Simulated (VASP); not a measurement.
A run of VASP 6.6.1:

Contents of INCAR:

```
SYSTEM = Ge
  PREC = Accurate
  ENCUT = 410
  EDIFF = 1E-6
  ISMEAR = 0
  SIGMA = 0.03
  LREAL = .FALSE.
  LASPH = .TRUE.
  NELM = 120
  ALGO = Normal
  ISIF = 2
  LWAVE = .FALSE.
  LCHARG = .FALSE.
  LDIPOL = .TRUE.
  IDIPOL = 3
  DIPOL = 0.5 0.5 0.292
  GGA = PE
  NBANDS = 21
  GGA_COMPAT = .FALSE.
  NELMDL = -8
```

The input KPOINTS:

```
Automatic mesh
0
G
  12 12 1
  0 0 0
```

File POSCAR:

```
Ge
1.0
    4.0436245774      0.0000000000      0.0000000000
   -2.0218122887      3.5018816074      0.0000000000
    0.0000000000      0.0000000000     25.1599999975
Ge
2
Direct
    0.3333333333      0.6666666667      0.2782496616
    0.6666666667      0.3333333333      0.3052161573
```

Potentials or basis: VASP PAW PBE potentials, release 64 (Ge_d).

The run is started by

```bash
$ cat potpaw_PBE.64/Ge_d/POTCAR > POTCAR
$ mpirun -np 1 vasp_std > vasp.out
```

Hardware: 1 thread of Intel(R) Xeon(R) Processor (Emerald Rapids), with other jobs on the host.

**Question.** Estimate the wall time of this run.

**Answer.** Run time: 2.9 min on 1 thread of Intel(R) Xeon(R) Processor (Emerald Rapids), on a shared host, peak memory 0.37 GiB. Counts: scf iterations 24, k points 19.
